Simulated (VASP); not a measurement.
# In2Se3 (Cmmm) in VASP: a series of runs, part 2 of 2

VASP 6.6.1.

## 5. Single point, PBE

This run uses another cell than the first one, of 36.66 Å³/atom.

File INCAR:

```
PREC = Accurate
ENCUT = 520
EDIFF = 1E-7
ISMEAR = 0
SIGMA = 0.1
LREAL = F
LASPH = T
NELM = 100
ALGO = Normal
ISIF = 2
LWAVE = F
LCHARG = F
GGA = PE
NBANDS = 30
```

File KPOINTS:

```
Automatic mesh
0
Gamma
  8 8 6
```

File POSCAR:

```
In2Se3
1.0
    2.7713232093     -5.4959720469      0.0000000000
    2.7713232093      5.4959720469      0.0000000000
    0.0000000000      0.0000000000      6.0179863809
In Se
2 3
Direct
    0.0000000000      0.0000000000      0.0000000000
    0.0000000000      0.0000000000      0.5000000000
    0.5000000000      0.5000000000      0.5000000000
    0.2504230297      0.7495769703      0.5000000000
    0.7495769703      0.2504230297      0.5000000000
```

Potentials or basis: VASP PAW PBE potentials, release 64 (In_d, Se).

Started as:

```
> cat potpaw_PBE.64/In_d/POTCAR potpaw_PBE.64/Se/POTCAR > POTCAR
> mpirun -np 1 vasp_std > vasp.out
```

OUTCAR:

```text
PREC = Accurate
   ENCUT = 520
   EDIFF = 1E-7
   ISMEAR = 0
   LREAL = F
   LASPH = T
   NELM = 100
   ISIF = 2
   GGA = PE

 ion  position               nearest neighbor table
   1  0.000  0.000  0.000-   2 3.01   2 3.01
   2  0.000  0.000  0.500-   4 2.75   5 2.75   3 2.77   3 2.77   1 3.01   1 3.01
   3  0.500  0.500  0.500-   4 2.74   5 2.74   2 2.77   2 2.77
   4  0.250  0.750  0.500-   3 2.74   2 2.75   5 2.77   5 2.77
   5  0.750  0.250  0.500-   3 2.74   2 2.75   4 2.77   4 2.77

  LATTYP: Found a base centered orthorhombic cell.
 ALAT       =     5.5426464186
 B/A-ratio  =     1.9831580916
 C/A-ratio  =     1.0857604701

  Lattice vectors:

 A1 = (   2.7713232093,  -5.4959720469,   0.0000000000)
 A2 = (   2.7713232093,   5.4959720469,   0.0000000000)
 A3 = (   0.0000000000,   0.0000000000,   6.0179863809)

Analysis of symmetry for initial positions (statically):
=====================================================================
 Subroutine PRICEL returns:
 Original cell was already a primitive cell.

 Routine SETGRP: Setting up the symmetry group for a
 base centered orthorhombic supercell.

 Subroutine GETGRP returns: Found  8 space group operations
 (whereof  8 operations were pure point group operations)
 out of a pool of  8 trial point group operations.

The static configuration has the point symmetry D_2h.

Analysis of symmetry for dynamics (positions and initial velocities):
=====================================================================
 Subroutine PRICEL returns:
 Original cell was already a primitive cell.

 Routine SETGRP: Setting up the symmetry group for a
 base centered orthorhombic supercell.

 Subroutine GETGRP returns: Found  8 space group operations
 (whereof  8 operations were pure point group operations)
 out of a pool of  8 trial point group operations.

The dynamic configuration has the point symmetry D_2h.

 Subroutine INISYM returns: Found  8 space group operations
 (whereof  8 operations are pure point group operations),
 and found     1 'primitive' translations

----------------------------------------------------------------------------------------

                                     Primitive cell

  volume of cell :     183.3213

  direct lattice vectors                    reciprocal lattice vectors
     2.771323209 -5.495972047  0.000000000     0.180419230 -0.090975717  0.000000000
     2.771323209  5.495972047  0.000000000     0.180419230  0.090975717  0.000000000
     0.000000000  0.000000000  6.017986381     0.000000000  0.000000000  0.166168538

  length of vectors
     6.155155650  6.155155650  6.017986381     0.202058605  0.202058605  0.166168538

  position of ions in fractional coordinates (direct lattice)
     0.000000000  0.000000000  0.000000000
     0.000000000  0.000000000  0.500000000
     0.500000000  0.500000000  0.500000000
     0.250423030  0.749576970  0.500000000
     0.749576970  0.250423030  0.500000000

  ion indices of the primitive-cell ions
   primitive index   ion index
                 1           1
                 2           2
                 3           3
                 4           4
                 5           5

[... 29 lines left out ...]
  0.125000  0.000000  0.000000      4.000000
  0.250000  0.000000  0.000000      4.000000
  0.375000  0.000000  0.000000      4.000000
  0.500000  0.000000  0.000000      2.000000
  0.125000  0.125000  0.000000      2.000000
[... 16 lines left out ...]
  0.125000  0.000000  0.166667      8.000000
  0.250000  0.000000  0.166667      8.000000
 [... further k-points ...]
   k-points           NKPTS =     84   k-points in BZ     NKDIM =     84   number of bands    NBANDS=     30
   number of dos      NEDOS =    301   number of ions     NIONS =      5
   total plane-waves  NPLWV = 110592
   dimension x,y,z NGX =    48 NGY =   48 NGZ =   48
   dimension x,y,z NGXF=    96 NGYF=   96 NGZF=   96
   ions per type =               2   3
   NGX,Y,Z   is equivalent  to a cutoff of  12.96, 12.96, 13.26 a.u.
   NGXF,Y,Z  is equivalent  to a cutoff of  25.93, 25.93, 26.52 a.u.
 SYSTEM =  unknown system
   PREC   = accura    normal or accurate (medium, high low for compatibility)
   ISTART =      0    job   : 0-new  1-cont  2-samecut
   ICHARG =      2    charge: 1-file 2-atom 10-const
   ISPIN  =      1    spin polarized calculation?
   LNONCOLLINEAR =      F non collinear calculations
   LSORBIT =      F    spin-orbit coupling
   LASPH  =      T    aspherical Exc in radial PAW
   ENCUT  =  520.0 eV  38.22 Ry    6.18 a.u.  11.44 11.44 11.19*2*pi/ulx,y,z
   NELM   =    100;   NELMIN=  2; NELMDL= -5     # of ELM steps
   EDIFF  = 0.1E-06   stopping-criterion for ELM
   LREAL  =      F    real-space projection
   EDIFFG = 0.1E-05   stopping-criterion for IOM
   NSW    =      0    number of steps for IOM
   IBRION =     -1    ionic relax: 0-MD 1-quasi-New 2-CG
   NFREE  =      0    steps in history (QN), initial steepest desc. (CG)
   ISIF   =      2    stress and relaxation
   ISYM   =      2    0-nonsym 1-usesym 2-fastsym
   POTIM  = 0.5000    time-step for ionic-motion
   TEBEG  =    0.0;   TEEND  =   0.0 temperature during run
   PSTRESS=    0.0 pullay stress
   NELECT =      44.0000    total number of electrons
   NUPDOWN=      -1.0000    fix difference up-down
   EMIN   =  10.00;   EMAX   =-10.00  energy-range for DOS
   EFERMI =   0.00;   METHOD = LEGACY
   ISMEAR =     0;   SIGMA  =   0.10  broadening in eV -4-tet -1-fermi 0-gaus
   EFERMI_NEDOS =   21; number of points for ismear=-14 and -15
   IALGO  =     38    algorithm
   IMIX   =      4    mixing-type and parameters
     AMIX     =   0.40;   BMIX     =  1.00
     AMIX_MAG =   1.60;   BMIX_MAG =  1.00
  volume/ion in A,a.u.               =      36.66       247.42
  Fermi-wavevector in a.u.,A,eV,Ry     =   1.017391  1.922591 14.083192  1.035085
  Thomas-Fermi vector in A             =   2.150790
   LORBIT       =      0    0 simple, 1 ext, 2 COOP (PROOUT), +10 PAW based schemes
   GGA     = PE    functional components
   LHFCALC =     F    Hartree Fock is set to
   AEXX    =    0.0000 exact exchange contribution
   IVDW    =     0    specifies the selected vdW correction
   LEPSILON=     F    determine dielectric tensor
   LRPA    =     F    only Hartree local field effects (RPA)
 non-spin polarized calculation
 Gauss-broadening in eV      SIGMA  =   0.10
  energy-cutoff  :      520.00
  volume of cell :      183.32
 maximum number of plane-waves:      4968
 NGX is ok and might be reduce to    48
   NGX = 23   NGY = 23   NGZ = 23

 number of electron      44.0000000 magnetization

 Free energy of the ion-electron system (eV)
  ---------------------------------------------------
  ext. energy  EPLUGINS =         0.00000000
  ---------------------------------------------------
  free energy    TOTEN  =       -15.23756722 eV

  energy without entropy =      -15.22102620  energy(sigma->0) =      -15.22929671

 E-fermi :   2.3068     XC(G=0):  -7.6584

 val. band max:        2.2974142484   @ k =   0.2500   0.1250   0.1667
 cond. band min:       2.3122776629   @ k =   0.3750   0.1250   0.1667
 fundamental gap:      0.0148634145
 Fermi energy:         2.3068092106

 k-point     1 :       0.0000    0.0000    0.0000
  band No.  band energies     occupation
      1     -12.9583      2.00000
      2     -12.8453      2.00000
      3     -12.8452      2.00000
      4     -12.7913      2.00000
      5     -12.7786      2.00000
      6     -12.4677      2.00000
[... 781 lines left out ...]
     29       7.7776      0.00000
     30       8.3764      0.00000

 [... further k-points ...]

------------------------ aborting loop because EDIFF is reached ----------------------------------------

  FORCE on cell =-STRESS in cart. coord.  units (eV):
  Direction    XX          YY          ZZ          XY          YZ          ZX
  --------------------------------------------------------------------------------------
  -------------------------------------------------------------------------------------
  Total        0.0128650      0.0424854     -0.0254176      0.0000000      0.0000000      0.0000000
  in kB        0.1124363      0.3713106     -0.2221424      0.0000000      0.0000000      0.0000000
  external PRESSURE =       0.0872015 kB  Pullay stress =       0.0000000 kB

 VOLUME and BASIS-vectors are now :
 -----------------------------------------------------------------------------
  energy-cutoff  :      520.00
  volume of cell :      183.32
      direct lattice vectors                 reciprocal lattice vectors
     2.771323209 -5.495972047  0.000000000     0.180419230 -0.090975717  0.000000000
     2.771323209  5.495972047  0.000000000     0.180419230  0.090975717  0.000000000
     0.000000000  0.000000000  6.017986381     0.000000000  0.000000000  0.166168538

 POSITION                                       TOTAL-FORCE (eV/Angst)
 -----------------------------------------------------------------------------------
      0.00000      0.00000      0.00000        -0.000000      0.000000      0.000000
      0.00000      0.00000      3.00899         0.000000      0.000000      0.000000
      2.77132      0.00000      3.00899        -0.000000      0.000000      0.000000
      2.77132      2.74334      3.00899         0.000000     -0.006436      0.000000
      2.77132     -2.74334      3.00899         0.000000      0.006436      0.000000
 -----------------------------------------------------------------------------------
    total drift:                               -0.000000      0.000000      0.000000

  FREE ENERGIE OF THE ION-ELECTRON SYSTEM (eV)
  ---------------------------------------------------
  free  energy   TOTEN  =       -15.2375672227 eV

  energy  without entropy=      -15.2210261973  energy(sigma->0) =      -15.22929671
```

stdout:

```text
POSCAR found type information on POSCAR InSe
 POSCAR found :  2 types and       5 ions
 scaLAPACK will be used
 LDA part: xc-table for (Slater+PW92), standard interpolation
 POSCAR, INCAR and KPOINTS ok, starting setup
 FFT: planning ... GRIDC
 FFT: planning ... GRID_SOFT
 FFT: planning ... GRID
 WAVECAR not read
 entering main loop
```

Wall time 4.5 min (1 thread of Intel Xeon 6975P-C (Granite Rapids), shared host); peak memory 0.57 GiB.

Results:

* Free energy: -15.2376 eV
* Pressure: 0.0 GPa
* Largest force: 0.006 eV/Å
* Band gap on the k mesh: zero (bands 22 and 23 overlap by 1.01 eV)

Forces in eV/Å, atoms in the order of the input:
```
In   0.000  0.000  0.000
In   0.000  0.000  0.000
Se   0.000  0.000  0.000
Se   0.000 -0.006  0.000
Se   0.000  0.006  0.000
```

Caveat: spin-orbit coupling is left out, which moves the levels of the heavy elements.

## 6. The runs side by side

| task | cell | k mesh | cutoff (eV) | gap on the mesh (eV) | pressure (GPa) | largest force (eV/Å) |
| --- | --- | --- | --- | --- | --- | --- |
| single point | a = 6.146, b = 6.146, c = 5.993 Å, angles 90.0, 90.0, 126.1°, 5 atoms, atomic positions A | 4 × 4 × 4 | 520 | none | 0.0 | 0.03 |
| single point | a = 4.678, b = 4.678, c = 7.238 Å, angles 90.0, 90.0, 120.8°, 5 atoms, atomic positions B | 4 × 4 × 4 | 520 | none | 58.1 | 1.15 |
| relaxation of cell and atoms | relaxed from a = 4.678, b = 4.678, c = 7.238 Å, angles 90.0, 90.0, 120.8°, 5 atoms, atomic positions B | 4 × 4 × 4 | 600 | none | -0.1 | 0.02 |
| single point | a = 6.155, b = 6.155, c = 6.018 Å, angles 90.0, 90.0, 126.5°, 5 atoms, atomic positions C | 8 × 8 × 6 | 520 | none | 0.0 | 0.01 |

Alike in all rows: level PBE; potentials or basis VASP PAW PBE potentials, release 64 (In_d, Se); no spin polarisation; smearing gaussian 0.1 eV.

Caveats: some runs use coarse meshes; spin-orbit coupling is left out, which moves the levels of the heavy elements; forces of over 1 eV/Å act on the atoms, so gaps and moduli don't describe the material at rest (at least some runs); the volume moved by over 15 % at a fixed basis, so the end points are rough (at least some runs).

Absolute energies hang on the potentials; compare differences alone.
